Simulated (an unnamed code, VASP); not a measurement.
## SiC in VASP and in the unnamed code

INCAR

```
PREC     = Accurate       # precision mode
ENCUT    = 600            # plane-wave cutoff, eV
EDIFF    = 1E-6           # SCF threshold, eV
ISMEAR   = 0              # smearing method
SIGMA    = 0.01           # smearing width, eV
LREAL    = False          # projectors in reciprocal space
LASPH    = True           # aspherical terms in the spheres
NELM     = 120            # most SCF steps
ALGO     = Normal         # electronic algorithm
ISIF     = 2              # what is computed and relaxed
LWAVE    = False          # write WAVECAR
LCHARG   = False          # write CHGCAR
GGA      = PS             # functional
NBANDS   = 11             # bands
GGA_COMPAT= False
```

Contents of KPOINTS:

```
Automatic mesh
0
Gamma
  9 9 9
```

Contents of POSCAR:

```
SiC
1.0
   -0.0160092092      2.1646504853      2.1646504853
    2.1646504853     -0.0160092092      2.1646504853
    2.1646504853      2.1646504853     -0.0160092092
Si C
1 1
Direct
   -0.0004004708     -0.0004004708     -0.0004004708
    0.2504004708      0.2504004708      0.2504004708
```

Input for the unnamed code:

```yaml
crystal:
  lattice:
    - [-0.0160092092, 2.1646504853, 2.1646504853]
    - [2.1646504853, -0.0160092092, 2.1646504853]
    - [2.1646504853, 2.1646504853, -0.0160092092]
  atoms:
    - { symbol: Si, position: [-0.0004004708, -0.0004004708, -0.0004004708] }
    - { symbol: C, position: [0.2504004708, 0.2504004708, 0.2504004708] }
basis: {}
kpoints:
  mp_grid: { grid: [9, 9, 9] }
  band_path:
    path:
      - [0.0, 0.0, 0.0]
      - [0.0, 0.0, 0.0]
      - [0.0, 0.0, 0.0]
      - [0.0, 0.0, 0.0]
      - [0.0, 0.0, 0.0]
      - [0.0, 0.0, 0.0]
      - [0.0, 0.0, 0.0]
      - [0.0, 0.0, 0.0]
      - [0.0, 0.0, 0.0]
      - [0.0, 0.0, 0.0]
      - [0.0, 0.0, 0.0]
      - [0.0, 0.0, 0.0]
      - [0.0, 0.0, 0.0]
      - [0.0, 0.0, 0.0]
      - [0.0, 0.0, 0.0]
      - [0.0, 0.0, 0.0]
      - [0.0, 0.0, 0.0]
      - [0.0, 0.0, 0.0]
      - [0.0, 0.0, 0.0]
      - [0.0, 0.0, 0.0]
      - [0.0, 0.0, 0.0]
      - [0.0, 0.0, 0.0]
      - [0.0, 0.0, 0.0]
      - [0.0, 0.0, 0.0]
      - [0.0, 0.0, 0.0]
      - [0.0, 0.0, 0.0]
      - [0.3, 0.3, 0.0]
      - [0.3166666667, 0.3166666667, 0.0]
      - [0.3333333333, 0.3333333333, 0.0]
      - [0.35, 0.35, 0.0]
      - [0.3666666667, 0.3666666667, 0.0]
      - [0.3833333333, 0.3833333333, 0.0]
      - [0.4, 0.4, 0.0]
      - [0.4166666667, 0.4166666667, 0.0]
      - [0.4333333333, 0.4333333333, 0.0]
      - [0.45, 0.45, 0.0]
      - [0.4666666667, 0.4666666667, 0.0]
      - [0.4833333333, 0.4833333333, 0.0]
      - [0.5, 0.5, 0.0]
      - [0.0, 0.3, 0.3]
      - [0.0, 0.3166666667, 0.3166666667]
      - [0.0, 0.3333333333, 0.3333333333]
      - [0.0, 0.35, 0.35]
      - [0.0, 0.3666666667, 0.3666666667]
      - [0.0, 0.3833333333, 0.3833333333]
      - [0.0, 0.4, 0.4]
      - [0.0, 0.4166666667, 0.4166666667]
      - [0.0, 0.4333333333, 0.4333333333]
      - [0.0, 0.45, 0.45]
      - [0.0, 0.4666666667, 0.4666666667]
      - [0.0, 0.4833333333, 0.4833333333]
      - [0.0, 0.5, 0.5]
      - [0.5, 0.5, 0.5]
      - [0.5, 0.5, 0.5]
      - [0.5, 0.5, 0.5]
      - [0.5, 0.5, 0.5]
      - [0.5, 0.5, 0.5]
      - [0.5, 0.5, 0.5]
      - [0.5, 0.5, 0.5]
      - [0.5, 0.5, 0.5]
      - [0.5, 0.5, 0.5]
      - [0.5, 0.5, 0.5]
      - [0.5, 0.5, 0.5]
      - [0.5, 0.5, 0.5]
      - [0.5, 0.5, 0.5]
      - [0.0, 0.0, 0.5]
      - [0.0, 0.0, 0.5]
      - [0.0, 0.0, 0.5]
      - [0.0, 0.0, 0.5]
      - [0.0, 0.0, 0.5]
      - [0.0, 0.0, 0.5]
      - [0.0, 0.0, 0.5]
      - [0.0, 0.0, 0.5]
      - [0.0, 0.0, 0.5]
      - [0.0, 0.0, 0.5]
      - [0.0, 0.0, 0.5]
      - [0.0, 0.0, 0.5]
      - [0.0, 0.0, 0.5]
    npoints: 1
hamiltonian:
  xc: pbesol
  pseudopotentials: { kind: all_electron, lapw: {} }
scf:
  occupations: { method: fixed }
  n_extra_bands: 5
output:
  eigenvalues: true
```

Alike in both runs: task single point; functional PBEsol; k mesh 9 × 9 × 9; no spin polarisation.

|  | VASP | unnamed code |
| --- | --- | --- |
| version | VASP 6.6.1 | unnamed code |
| potentials or method | VASP PAW PBE potentials, release 64 (Si, C), cutoff 600 eV | scalar-relativistic, all-electron LAPW |
| occupations | gaussian, width 0.01 eV | fixed |

```tsv
	VASP	unnamed code	unnamed code less VASP
gap on the k mesh at the Fermi level (eV)	1.29	1.31	+0.011
least direct gap on the mesh (eV)	4.46	4.47	+0.011
```

VASP's potentials were made for PBE, not for PBEsol. The unnamed code ran all-electron here, and VASP with PAW potentials.

Time and hardware:

- unnamed code: 8.8 s of wall time on 4 threads of an AMD EPYC 7R43 (Zen 3), started by `dft run input.yaml --threads 4 --pin off --max-ram 8192MiB --backend cpu --events-out ev --progress --plain --runs-dir out`.

Each time is that of a single run on a shared host, so it is rough. A time includes anything else that the run computed. The unnamed code was a development build. These times show the scale of the cost.
